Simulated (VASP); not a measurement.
# PdPtSe4 (P-3m1) in VASP: notebook

Runs on PdPtSe4. Level: PBE. Tasks: single point, relaxation of cell and atoms.

Program: VASP 6.6.1. These are calculated values, not measurements. Logs are shortened: lines on timing, memory, paths and dates and some standing lists are left out, and cuts for length are marked.

**1. The cell of the first run**

The structure is trigonal, space group P-3m1 (No. 164). Conventional cell: a = 3.940 Å, b = 3.940 Å, c = 10.711 Å, α = 90.00°, β = 90.00°, γ = 120.00°. Within 3.5 Å of Pd (site symmetry -3m) lie 6 Se at 2.64 Å. Pt (site symmetry -3m) has 6 Se at 2.64 Å within 3.5 Å. Se (site symmetry 3m) has 3 Pt at 2.64 Å and 6 Se at 3.51 Å within 3.6 Å. Se (site symmetry 3m) has 3 Pd at 2.64 Å and 6 Se at 3.51 Å within 3.6 Å.

**2. Single point, PBE, collinear spin**

INCAR reads:

```
PREC = Accurate ; ENCUT = 500
EDIFF = 1E-6 ; ISMEAR = 0
SIGMA = 0.1 ; LREAL = False
LASPH = True ; NELM = 200
ALGO = Normal ; ISIF = 2
LWAVE = False ; LCHARG = False
ISPIN = 2 ; MAGMOM = 1 1 0 0 0 0
LORBIT = 11 ; LMAXMIX = 4
GGA = PE ; NBANDS = 35
GGA_COMPAT = False
```

KPOINTS reads:

```
Automatic mesh
0
Gamma
  6 6 2
```

POSCAR reads:

```
PdPtSe4
1.0
    3.9397507700      0.0000000000      0.0000000000
   -1.9698753800      3.4119242500      0.0000000000
    0.0000000000      0.0000000000     10.7105339600
Pd Pt Se
1 1 4
Direct
    0.0000000000      0.0000000000      0.5000000000
    0.0000000000      0.0000000000      0.0000000000
    0.3333333300      0.6666666700      0.1250000000
    0.3333333300      0.6666666700      0.6250000000
    0.6666666700      0.3333333300      0.3750000000
    0.6666666700      0.3333333300      0.8750000000
```

Potentials or basis: VASP PAW PBE potentials, release 64 (Pd, Pt, Se).

Started as:

```
cat potpaw_PBE.64/Pd/POTCAR potpaw_PBE.64/Pt/POTCAR potpaw_PBE.64/Se/POTCAR > POTCAR
mpirun -np 1 vasp_std > vasp.out
```

OUTCAR:

```text
PREC = Accurate
   ENCUT = 500
   EDIFF = 1E-6
   ISMEAR = 0
   LREAL = False
   LASPH = True
   NELM = 200
   ISIF = 2
   ISPIN = 2
   LORBIT = 11
   GGA = PE

 ion  position               nearest neighbor table
   1  0.000  0.000  0.500-   4 2.64   5 2.64   4 2.64   5 2.64   5 2.64   4 2.64
   2  0.000  0.000  0.000-   3 2.64   6 2.64   3 2.64   6 2.64   6 2.64   3 2.64
   3  0.333  0.667  0.125-   2 2.64   2 2.64   2 2.64
   4  0.333  0.667  0.625-   1 2.64   1 2.64   1 2.64
   5  0.667  0.333  0.375-   1 2.64   1 2.64   1 2.64
   6  0.667  0.333  0.875-   2 2.64   2 2.64   2 2.64

  LATTYP: Found a hexagonal cell.
 ALAT       =     3.9397507700
 C/A-ratio  =     2.7185816021

  Lattice vectors:

 A1 = (   3.9397507700,   0.0000000000,   0.0000000000)
 A2 = (  -1.9698753800,   3.4119242500,   0.0000000000)
 A3 = (   0.0000000000,   0.0000000000,  10.7105339600)

Analysis of symmetry for initial positions (statically):
=====================================================================
 Subroutine PRICEL returns:
 Original cell was already a primitive cell.

 Routine SETGRP: Setting up the symmetry group for a
 hexagonal supercell.

 Subroutine GETGRP returns: Found 12 space group operations
 (whereof 12 operations were pure point group operations)
 out of a pool of 24 trial point group operations.

The static configuration has the point symmetry D_3d.

Analysis of symmetry for dynamics (positions and initial velocities):
=====================================================================
 Subroutine PRICEL returns:
 Original cell was already a primitive cell.

 Routine SETGRP: Setting up the symmetry group for a
 hexagonal supercell.

 Subroutine GETGRP returns: Found 12 space group operations
 (whereof 12 operations were pure point group operations)
 out of a pool of 24 trial point group operations.

The dynamic configuration has the point symmetry D_3d.

Analysis of structural, dynamic, and magnetic symmetry:
=====================================================================
 Subroutine PRICEL returns:
 Original cell was already a primitive cell.

 Routine SETGRP: Setting up the symmetry group for a
 hexagonal supercell.

 Subroutine GETGRP returns: Found 12 space group operations
 (whereof 12 operations were pure point group operations)
 out of a pool of 24 trial point group operations.

The overall configuration has the point symmetry D_3d.

 Subroutine INISYM returns: Found 12 space group operations
 (whereof 12 operations are pure point group operations),
 and found     1 'primitive' translations

----------------------------------------------------------------------------------------

                                     Primitive cell

  volume of cell :     143.9724

  direct lattice vectors                    reciprocal lattice vectors
     3.939750770  0.000000000  0.000000000     0.253823163  0.146544871  0.000000000
    -1.969875380  3.411924250  0.000000000     0.000000000  0.293089743  0.000000000
     0.000000000  0.000000000 10.710533960     0.000000000  0.000000000  0.093366027

  length of vectors
     3.939750770  3.939750766 10.710533960     0.293089742  0.293089743  0.093366027

  position of ions in fractional coordinates (direct lattice)
     0.000000000  0.000000000  0.500000000
     0.000000000  0.000000000  0.000000000
     0.333333330  0.666666670  0.125000000
     0.333333330  0.666666670  0.625000000
     0.666666670  0.333333330  0.375000000
     0.666666670  0.333333330  0.875000000

  ion indices of the primitive-cell ions
   primitive index   ion index
                 1           1
                 2           2
                 3           3
                 4           4
                 5           5
                 6           6

----------------------------------------------------------------------------------------

 KPOINTS: Automatic mesh

Automatic generation of k-mesh.
 Grid dimensions read from file:
 generate k-points for:    6    6    2

 Generating k-lattice:

  Cartesian coordinates                     Fractional coordinates (reciprocal lattice)
     0.042303860  0.024424145  0.000000000     0.166666667  0.000000000  0.000000000
     0.000000000  0.048848290  0.000000000     0.000000000  0.166666667  0.000000000
     0.000000000  0.000000000  0.046683013     0.000000000  0.000000000  0.500000000

  Length of vectors
     0.048848290  0.048848290  0.046683013

  Shift w.r.t. Gamma in fractional coordinates (k-lattice)
     0.000000000  0.000000000  0.000000000

 Subroutine IBZKPT returns following result:
 ===========================================

 Found     14 irreducible k-points:

 Following reciprocal coordinates:
            Coordinates               Weight
  0.000000  0.000000  0.000000      1.000000
  0.166667 -0.000000  0.000000      6.000000
  0.333333 -0.000000  0.000000      6.000000
  0.500000  0.000000  0.000000      3.000000
  0.166667  0.166667  0.000000      6.000000
  0.333333  0.166667  0.000000     12.000000
  0.333333  0.333333  0.000000      2.000000
  0.000000  0.000000  0.500000      1.000000
  0.166667 -0.000000  0.500000      6.000000
  0.333333 -0.000000  0.500000      6.000000
  0.500000  0.000000  0.500000      3.000000
  0.166667  0.166667  0.500000      6.000000
  0.333333  0.166667  0.500000     12.000000
  0.333333  0.333333  0.500000      2.000000
   k-points           NKPTS =     14   k-points in BZ     NKDIM =     14   number of bands    NBANDS=     35
   number of dos      NEDOS =    301   number of ions     NIONS =      6
   total plane-waves  NPLWV =  72000
   dimension x,y,z NGX =    30 NGY =   30 NGZ =   80
   dimension x,y,z NGXF=    60 NGYF=   60 NGZF=  160
   ions per type =               1   1   4
   NGX,Y,Z   is equivalent  to a cutoff of  12.66, 12.66, 12.42 a.u.
   NGXF,Y,Z  is equivalent  to a cutoff of  25.32, 25.32, 24.83 a.u.
 SYSTEM =  unknown system
   PREC   = accura    normal or accurate (medium, high low for compatibility)
   ISTART =      0    job   : 0-new  1-cont  2-samecut
   ICHARG =      2    charge: 1-file 2-atom 10-const
   ISPIN  =      2    spin polarized calculation?
   LNONCOLLINEAR =      F non collinear calculations
   LSORBIT =      F    spin-orbit coupling
   LASPH  =      T    aspherical Exc in radial PAW
   ENCUT  =  500.0 eV  36.75 Ry    6.06 a.u.   7.18  7.18 19.53*2*pi/ulx,y,z
   NELM   =    200;   NELMIN=  2; NELMDL= -5     # of ELM steps
   EDIFF  = 0.1E-05   stopping-criterion for ELM
   LREAL  =      F    real-space projection
   EDIFFG = 0.1E-04   stopping-criterion for IOM
   NSW    =      0    number of steps for IOM
   IBRION =     -1    ionic relax: 0-MD 1-quasi-New 2-CG
   NFREE  =      0    steps in history (QN), initial steepest desc. (CG)
   ISIF   =      2    stress and relaxation
   ISYM   =      2    0-nonsym 1-usesym 2-fastsym
   POTIM  = 0.5000    time-step for ionic-motion
   TEBEG  =    0.0;   TEEND  =   0.0 temperature during run
   PSTRESS=    0.0 pullay stress
   NELECT =      44.0000    total number of electrons
   NUPDOWN=      -1.0000    fix difference up-down
   EMIN   =  10.00;   EMAX   =-10.00  energy-range for DOS
   EFERMI =   0.00;   METHOD = LEGACY
   ISMEAR =     0;   SIGMA  =   0.10  broadening in eV -4-tet -1-fermi 0-gaus
   EFERMI_NEDOS =   21; number of points for ismear=-14 and -15
   IALGO  =     38    algorithm
   IMIX   =      4    mixing-type and parameters
     AMIX     =   0.40;   BMIX     =  1.00
     AMIX_MAG =   1.60;   BMIX_MAG =  1.00
  volume/ion in A,a.u.               =      24.00       161.93
  Fermi-wavevector in a.u.,A,eV,Ry     =   1.102722  2.083842 16.544622  1.215995
  Thomas-Fermi vector in A             =   2.239169
   LORBIT       =     11    0 simple, 1 ext, 2 COOP (PROOUT), +10 PAW based schemes
   GGA     = PE    functional components
   LHFCALC =     F    Hartree Fock is set to
   AEXX    =    0.0000 exact exchange contribution
   IVDW    =     0    specifies the selected vdW correction
   LEPSILON=     F    determine dielectric tensor
   LRPA    =     F    only Hartree local field effects (RPA)
 spin polarized calculation
 Gauss-broadening in eV      SIGMA  =   0.10
  energy-cutoff  :      500.00
  volume of cell :      143.97
 maximum number of plane-waves:      3684
 NGX is ok and might be reduce to    30

 number of electron      43.9999991 magnetization       0.0004838

 number of electron      43.9999991 magnetization      -0.0000422

 Free energy of the ion-electron system (eV)
  ---------------------------------------------------
  ext. energy  EPLUGINS =         0.00000000
  ---------------------------------------------------
  free energy    TOTEN  =       -26.83011146 eV

  energy without entropy =      -26.81917619  energy(sigma->0) =      -26.82464383

 E-fermi :   4.0803     XC(G=0):  -9.7740

 val. band max:        4.0135168177   @ k =   0.3333   0.3333   0.0000
 cond. band min:       4.1159739654   @ k =   0.3333  -0.0000   0.5000
 fundamental gap:      0.1024571477
 Fermi energy:         4.0803361744

 spin component 1

 k-point     1 :       0.0000    0.0000    0.0000
  band No.  band energies     occupation
      1     -10.0500      1.00000
      2      -9.3853      1.00000
      3      -8.8853      1.00000
      4      -8.0995      1.00000
      5      -1.4350      1.00000
      6      -0.9885      1.00000
[... 26 lines left out ...]
     33      11.7566      0.00000
     34      11.7566      0.00000

 k-point     2 :       0.1667   -0.0000    0.0000
  band No.  band energies     occupation
      1      -9.8353      1.00000
      2      -9.2102      1.00000
      3      -8.8445      1.00000
      4      -8.1509      1.00000
      5      -1.1648      1.00000
      6      -1.0410      1.00000
[... 26 lines left out ...]
     33      11.9928      0.00000
     34      12.2803      0.00000
[... 405 lines left out ...]
     33      12.5994      0.00000
     34      12.9266      0.00000

 k-point    14 :       0.3333    0.3333    0.5000
  band No.  band energies     occupation
      1      -8.7593      1.00000
      2      -8.7593      1.00000
      3      -8.4558      1.00000
      4      -8.4558      1.00000
      5      -1.3121      1.00000
      6      -0.8064      1.00000
[... 26 lines left out ...]
     33      12.3341      0.00000
     34      12.3341      0.00000
 Fermi energy:         4.0803361744

 spin component 2

 k-point     1 :       0.0000    0.0000    0.0000
  band No.  band energies     occupation
      1     -10.0500      1.00000
      2      -9.3853      1.00000
      3      -8.8853      1.00000
      4      -8.0995      1.00000
      5      -1.4350      1.00000
      6      -0.9885      1.00000
[... 26 lines left out ...]
     33      11.7566      0.00000
     34      11.7566      0.00000

 k-point     2 :       0.1667   -0.0000    0.0000
  band No.  band energies     occupation
      1      -9.8353      1.00000
      2      -9.2102      1.00000
      3      -8.8445      1.00000
      4      -8.1509      1.00000
      5      -1.1649      1.00000
      6      -1.0410      1.00000
[... 26 lines left out ...]
     33      11.9928      0.00000
     34      12.2803      0.00000
[... 405 lines left out ...]
     33      12.5994      0.00000
     34      12.9266      0.00000

 k-point    14 :       0.3333    0.3333    0.5000
  band No.  band energies     occupation
      1      -8.7593      1.00000
      2      -8.7593      1.00000
      3      -8.4558      1.00000
      4      -8.4558      1.00000
      5      -1.3121      1.00000
      6      -0.8065      1.00000
[... 26 lines left out ...]
     33      12.3341      0.00000
     34      12.3341      0.00000
 [bands above 34 left out]

------------------------ aborting loop because EDIFF is reached ----------------------------------------

  FORCE on cell =-STRESS in cart. coord.  units (eV):
  Direction    XX          YY          ZZ          XY          YZ          ZX
  --------------------------------------------------------------------------------------
  -------------------------------------------------------------------------------------
  Total       -8.8426961     -8.8426961     -6.2198627     -0.0000000     -0.0000000      0.0000000
  in kB      -98.4047432    -98.4047431    -69.2168973     -0.0000001     -0.0000000      0.0000000
  external PRESSURE =     -88.6754612 kB  Pullay stress =       0.0000000 kB

 VOLUME and BASIS-vectors are now :
 -----------------------------------------------------------------------------
  energy-cutoff  :      500.00
  volume of cell :      143.97
      direct lattice vectors                 reciprocal lattice vectors
     3.939750770  0.000000000  0.000000000     0.253823163  0.146544871  0.000000000
    -1.969875380  3.411924250  0.000000000     0.000000000  0.293089743  0.000000000
     0.000000000  0.000000000 10.710533960     0.000000000  0.000000000  0.093366027

 POSITION                                       TOTAL-FORCE (eV/Angst)
 -----------------------------------------------------------------------------------
      0.00000      0.00000      5.35527         0.000000      0.000000      0.000000
      0.00000      0.00000      0.00000         0.000000      0.000000      0.000000
     -0.00000      2.27462      1.33882        -0.000000      0.000000     -0.936372
     -0.00000      2.27462      6.69408        -0.000000      0.000000     -0.792331
      1.96988      1.13731      4.01645         0.000000     -0.000000      0.792331
      1.96988      1.13731      9.37172        -0.000000      0.000000      0.936372
 -----------------------------------------------------------------------------------
    total drift:                                0.000000     -0.000000      0.000000

  FREE ENERGIE OF THE ION-ELECTRON SYSTEM (eV)
  ---------------------------------------------------
  free  energy   TOTEN  =       -26.8301114636 eV

  energy  without entropy=      -26.8191761893  energy(sigma->0) =      -26.82464383

 total charge

# of ion       s       p       d       tot
------------------------------------------
    1        0.427   0.482   8.338   9.246
    2        0.608   0.519   7.938   9.065
    3        1.491   2.144   0.043   3.679
    4        1.491   2.153   0.033   3.677
    5        1.491   2.153   0.033   3.677
    6        1.491   2.144   0.043   3.679
--------------------------------------------------
tot          7.000   9.594  16.429  33.023

 magnetization (x)

# of ion       s       p       d       tot
------------------------------------------
    1       -0.000  -0.000  -0.000  -0.000
    2       -0.000  -0.000  -0.000  -0.000
    3        0.000   0.000   0.000   0.000
    4        0.000   0.000   0.000   0.000
    5        0.000   0.000   0.000   0.000
    6        0.000   0.000   0.000   0.000
--------------------------------------------------
tot         -0.000   0.000  -0.000  -0.000
```

Run time: 3.4 min. Hardware: 1 thread of Oxide Virtual Turin-like, shared host; peak memory 0.33 GiB.

Results:

| Item | Value |
| --- | --- |
| Free energy | -26.8301 eV |
| Pressure | -8.9 GPa |
| Largest force | 0.936 eV/Å |
| Band gap on the k mesh | zero (filled and empty bands overlap) |
| Net moment | 0.00 μB per cell |
| Valence electrons inside the program's atomic spheres | Pd 9.25; Pt 9.06; Se 3.68 |

Forces in eV/Å, atoms in the order of the input:
```
Pd   0.000  0.000  0.000
Pt   0.000  0.000  0.000
Se   0.000  0.000 -0.936
Se   0.000  0.000 -0.792
Se   0.000  0.000  0.792
Se   0.000  0.000  0.936
```

Caveat: the cell stands under tension; spin-orbit coupling is left out, which moves the levels of the heavy elements.

**3. Relaxation of cell and atoms, PBE**

This run uses another cell than the first one, of 21.40 Å³/atom.

INCAR reads:

```
SYSTEM = PdPtSe4
ALGO = Normal
EDIFF = 1E-7
EDIFFG = -0.001
ENCUT = 500
GGA = PE
GGA_COMPAT = .False.
IBRION = 2
ISIF = 3
ISMEAR = -1
LASPH = .True.
LCHARG = .False.
LREAL = .False.
LWAVE = .False.
NELM = 120
NELMIN = 4
NSW = 80
PREC = Accurate
SIGMA = 0.15
```

KPOINTS reads:

```
k-points
0
Gamma
  12 12 4
  0 0 0
```

POSCAR reads:

```
PdPtSe4
1.0
    3.7932062856      0.0000000000      0.0000000000
   -1.8966031428      3.2850130051      0.0000000000
    0.0000000000      0.0000000000     10.3054043087
Pd Pt Se
1 1 4
Direct
    0.0000000000      0.0000000000      0.5000000000
    0.0000000000      0.0000000000      0.0000000000
    0.3333333333      0.6666666667      0.1251767444
    0.3333333333      0.6666666667      0.6246967488
    0.6666666667      0.3333333333      0.3753032512
    0.6666666667      0.3333333333      0.8748232556
```

Potentials or basis: VASP PAW PBE potentials, release 64 (Pd, Pt, Se).

Started as:

```
cat potpaw_PBE.64/Pd/POTCAR potpaw_PBE.64/Pt/POTCAR potpaw_PBE.64/Se/POTCAR > POTCAR
mpirun -np 1 vasp_std > vasp.out
```

Run time: 37 min. Hardware: 1 thread of Oxide Virtual Turin-like, shared host; peak memory 0.38 GiB.

Results (log left out):

| Quantity | Value |
| --- | --- |
| Free energy | -27.3753 eV |
| Relaxed volume | 21.20 Å³/atom |
| Relaxed cell | a = 3.796 Å, b = 3.796 Å, c = 10.193 Å, α = 90.00°, β = 90.00°, γ = 120.00° |
| Space group after relaxing (to 0.1 Å) | P-3m1 (No. 164) |
| Energy gained by relaxing | 0.2 meV/atom |
| Ionic steps | 23 |
| Pressure after relaxing | 0.0 GPa |
| Band gap on the k mesh | zero (bands 22 and 23 overlap by 0.79 eV) |

Step by step:
```tsv
step	energy change (eV)	largest force (eV/Å)	pressure (GPa)	volume (Å³)
1	0.0000	0.0379	0.06	128.41
2	-0.0001	0.0137	-0.15	128.56
3	-0.0001	0.0182	-0.11	128.53
4	-0.0003	0.0141	-0.10	128.42
5	-0.0007	0.0084	-0.04	128.07
6	-0.0009	0.0227	0.07	127.38
7	-0.0009	0.0159	0.03	127.57
8	-0.0011	0.0203	-0.05	127.48
9	-0.0011	0.0260	-0.15	127.35
10	-0.0011	0.0236	-0.11	127.41
11	-0.0012	0.0092	-0.01	127.17
12	-0.0012	0.0074	0.01	127.14
13	-0.0012	0.0061	0.00	127.15
14	-0.0012	0.0045	-0.02	127.17
15	-0.0012	0.0009	0.01	127.15
16	-0.0012	0.0011	0.01	127.16
17	-0.0012	0.0012	0.01	127.16
18	-0.0012	0.0008	0.01	127.16
19	-0.0012	0.0011	0.00	127.18
20	-0.0012	0.0007	0.00	127.18
21	-0.0012	0.0012	0.01	127.19
22	-0.0012	0.0011	0.01	127.20
23	-0.0012	0.0006	0.00	127.21
```

Final structure:
```
Pd Pt Se
1.0
     3.79622    0.00000    0.00000
    -1.89811    3.28762    0.00000
     0.00000    0.00000   10.19267
Pd Pt Se
1 1 4
Direct
  0.00000 0.00000 0.50000
  0.00000 0.00000 0.00000
  0.33333 0.66667 0.12665
  0.33333 0.66667 0.62630
  0.66667 0.33333 0.37370
  0.66667 0.33333 0.87335
```

Levels at points of the mesh, in eV from the Fermi level:
| k point | band 20 | band 21 | band 22 | band 23 | band 24 | band 25 |
| --- | --- | --- | --- | --- | --- | --- |
| (0.00, 0.00, 0.00) | -0.61 | -0.61 | 0.75 | 1.23 | 1.23 | 2.11 |
| (0.50, 0.00, 0.00) | -2.44 | -2.24 | -0.94 | 0.52 | 0.84 | 1.44 |
| (0.00, 0.00, 0.50) | -0.75 | -0.42 | -0.39 | 1.46 | 1.46 | 1.90 |
| (0.50, 0.00, 0.50) | -2.48 | -1.88 | -1.75 | 1.03 | 1.30 | 1.47 |

Caveat: spin-orbit coupling is left out, which moves the levels of the heavy elements.

The gap in the log of VASP goes by the Fermi energy; the results here count the filled bands.